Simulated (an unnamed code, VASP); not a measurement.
## One calculation of SiSO, two programs

File POSCAR:

```
SiSO
1.0
    2.9344764937      0.0000000000      0.0000000000
   -1.4672382468      2.5159178784      0.0000000000
    0.0000000000      0.0000000000     28.7492293624
Si O S
1 1 1
Direct
    0.2233686109      0.4467372218      0.3189354506
    0.5541284630      0.1082569259      0.3492455199
    0.8891695928      0.7783391855      0.2709746381
```

The input INCAR.step1:

```
SYSTEM = SiSO
  PREC = Accurate
  ENCUT = 520
  EDIFF = 1E-5
  ISMEAR = 0
  SIGMA = 0.01
  LREAL = .FALSE.
  LASPH = .TRUE.
  NELM = 120
  ALGO = Normal
  ISIF = 2
  LWAVE = .TRUE.
  LCHARG = .FALSE.
  LDIPOL = .TRUE.
  IDIPOL = 3
  DIPOL = 0.5 0.5 0.313
  GGA = PE
  NBANDS = 15
  GGA_COMPAT = .FALSE.
  NELMDL = -8
  KPAR = 4
```

File INCAR.step2:

```
SYSTEM = SiSO
  PREC = Accurate
  ENCUT = 520
  EDIFF = 1E-6
  ISMEAR = 0
  SIGMA = 0.01
  LREAL = .FALSE.
  LASPH = .TRUE.
  NELM = 120
  ALGO = Normal
  ISIF = 2
  LWAVE = .FALSE.
  LCHARG = .FALSE.
  LDIPOL = .TRUE.
  IDIPOL = 3
  DIPOL = 0.5 0.5 0.313
  GGA = PE
  LHFCALC = .TRUE.
  HFSCREEN = 0.2079
  PRECFOCK = Normal
  ISTART = 1
  NBANDS = 15
  GGA_COMPAT = .FALSE.
  KPAR = 4
```

The input KPOINTS:

```
Automatic mesh
0
G
  9 9 1
  0 0 0
```

Input for the unnamed code:

```yaml
crystal:
  lattice:
    - [2.9344764937, 0.0, 0.0]
    - [-1.4672382468, 2.5159178784, 0.0]
    - [0.0, 0.0, 28.7492293624]
  atoms:
    - { symbol: Si, position: [0.2233686109, 0.4467372218, 0.3189354506] }
    - { symbol: O, position: [0.554128463, 0.1082569259, 0.3492455199] }
    - { symbol: S, position: [0.8891695928, 0.7783391855, 0.2709746381] }
  periodic: [true, true, false]
kpoints:
  mp_grid: { grid: [9, 9, 1] }
  band_path:
    path: [[0.0, 0.0, 0.0], [0.5, 0.0, 0.0], [0.3333333333, 0.3333333333, 0.0]]
    npoints: 1
hamiltonian:
  xc: hse06
scf:
  occupations: { method: fixed }
  n_extra_bands: 4
output:
  forces: true
  stress: true
  eigenvalues: true
```

Change from the starting cell: uniaxial_y strain -1.0%.

Alike in both runs: task single point; functional HSE06; k mesh 9 × 9 × 1; no spin polarisation.

```csv
,VASP,unnamed code
version,VASP 6.6.1,unnamed code
potentials or method,"VASP PAW PBE potentials, release 64 (Si, O, S)","plane waves, PAW"
plane-wave cutoff (eV),520,420
occupations,"gaussian, width 0.01 eV",fixed
valence electrons in the cell,16,16
```

```tsv
	VASP	unnamed code	unnamed code less VASP
gap on the k mesh at the Fermi level (eV)	2.12	2.14	+0.018
rms of the force components (eV/Å)	0.077	0.074	-0.0028
```

Atom by atom the forces differ by 0.040 eV/Å (rms over components). The unnamed code's warnings: stress exchange threshold loose, stress scf threshold loose.

Cost of the runs:

|  | unnamed code | VASP |
| --- | --- | --- |
| wall time | 5.5 min | not given |
| run on | 4 threads | 4 cores (one MPI rank each) |
| processor | AMD EPYC (Zen 3) | Intel Xeon Platinum 8259CL (Skylake/Cascade Lake) |
| launch command | `dft run input.yaml --threads 4 --pin off --max-ram 5529MiB --backend cpu --events-out ev --progress --plain --runs-dir out` | `mpirun -np 4 vasp_std > vasp.out` |

Each time is that of a single run on a host shared with other jobs, which can slow it. A time includes anything else that the run computed. The unnamed code was a development build. These times show the scale of the cost.
